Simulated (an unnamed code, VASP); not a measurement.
## One calculation of Sb, two programs

File INCAR:

```
SYSTEM = Sb
PREC = Accurate
ENCUT = 520
EDIFF = 1E-6
ISMEAR = 0
SIGMA = 0.15
LREAL = .FALSE.
LASPH = .TRUE.
NELM = 80
ALGO = Normal
ISIF = 2
LWAVE = .FALSE.
LCHARG = .FALSE.
GGA = PE
NBANDS = 12
```

The input KPOINTS:

```
regular mesh
0
G
  12 12 12
  0 0 0
```

Contents of POSCAR:

```
Sb
1.0
    2.1506003320      1.2416496806      3.7440000000
   -2.1506003320      1.2416496806      3.7440000000
    0.0000000000     -2.4832993611      3.7440000000
Sb
2
Direct
    0.1825556535      0.2811941737      0.3172983779
    0.7663600000      0.7663600000      0.7663600000
```

Input for the unnamed code:

```yaml
crystal:
  lattice:
    - [2.150600332, 1.2416496806, 3.744]
    - [-2.150600332, 1.2416496806, 3.744]
    - [0.0, -2.4832993611, 3.744]
  atoms:
    - { symbol: Sb, position: [0.1825556535, 0.2811941737, 0.3172983779] }
    - { symbol: Sb, position: [0.76636, 0.76636, 0.76636] }
basis:
  ecutwfc: 420
kpoints:
  mp_grid: { grid: [12, 12, 12] }
hamiltonian:
  xc: pbe
scf:
  occupations: { method: gaussian, width: 0.15 }
output:
  forces: true
  stress: true
  eigenvalues: true
```

Alike in both runs: task single point; functional PBE; k mesh 12 × 12 × 12; occupations gaussian, width 0.15 eV; no spin polarisation.

```csv
,VASP,unnamed code
version,VASP 6.6.1,unnamed code
potentials or method,"VASP PAW PBE potentials, release 64 (Sb)","scalar-relativistic, plane waves, PAW"
plane-wave cutoff (eV),520,420
valence electrons in the cell,10,30
```

|  | VASP | unnamed code | unnamed code less VASP |
| --- | --- | --- | --- |
| gap on the k mesh at the Fermi level (eV) | none | none | - |
| pressure (GPa) | 1.9 | 1.9 | -0.04 |
| traceless stress, the component that is largest in VASP (GPa) | -2.10 | -2.14 | -0.041 |
| rms of the force components (eV/Å) | 0.123 | 0.107 | -0.0158 |

Atom by atom the forces differ by 0.018 eV/Å (rms over components). A gap of «none» marks a metal or a gap that the smearing closes. VASP's potentials hold 10 valence electrons a cell and the unnamed code's 30, so a difference there can come from the potentials and not from the codes.

Neither program's run includes spin-orbit coupling.

How long it took:

- unnamed code: 40 s of wall time on 1 thread of an Arm Neoverse V2, started by `dft run input.yaml --threads 1 --pin off --max-ram 2560MiB --backend cpu --events-out ev --progress --plain --runs-dir out`.

Each time is that of a single run on a host shared with other jobs, which can slow it. A run may also have computed things that aren't shown. The unnamed code was a development build. These times show the scale of the cost.
